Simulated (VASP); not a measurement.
Here is a VASP 6.6.1 calculation.

The input INCAR:

```
PREC     = Accurate       # precision mode
ENCUT    = 520            # plane-wave cutoff, eV
EDIFF    = 1E-7           # SCF threshold, eV
ISMEAR   = 0              # smearing method
SIGMA    = 0.15           # smearing width, eV
LREAL    = F              # projectors in reciprocal space
LASPH    = T              # aspherical terms in the spheres
NELM     = 100            # most SCF steps
ALGO     = Fast           # electronic algorithm
ISIF     = 2              # what is computed and relaxed
LWAVE    = F              # write WAVECAR
LCHARG   = F              # write CHGCAR
NBANDS   = 12             # bands
```

KPOINTS

```
Automatic mesh
0
Gamma
  22 22 22
```

File POSCAR:

```
Zn
1.0
   -1.7347875725      1.5384994602      1.5384994602
    1.5384994602     -1.7347875725      1.5384994602
    1.5384994602      1.5384994602     -1.7347875725
Zn
1
Direct
    0.0000000000      0.0000000000      0.0000000000
```

Potentials or basis: VASP PAW LDA potentials, release 64 (Zn).

Command:

```console
$ cat potpaw_LDA.64/Zn/POTCAR > POTCAR
$ mpirun -np 1 vasp_std > vasp.out
```

(1) What does it give for the band gap on the k mesh?

(2) Estimate the pressure.

## Answers

(1) zero (bands 6 and 7 overlap by 5.67 eV).

(2) 2.7 GPa.

Time and hardware: the LDA single point behind this took 2.8 min of wall time on one MPI rank of AMD EPYC 9R45 (Zen 5). The host was shared with other jobs.
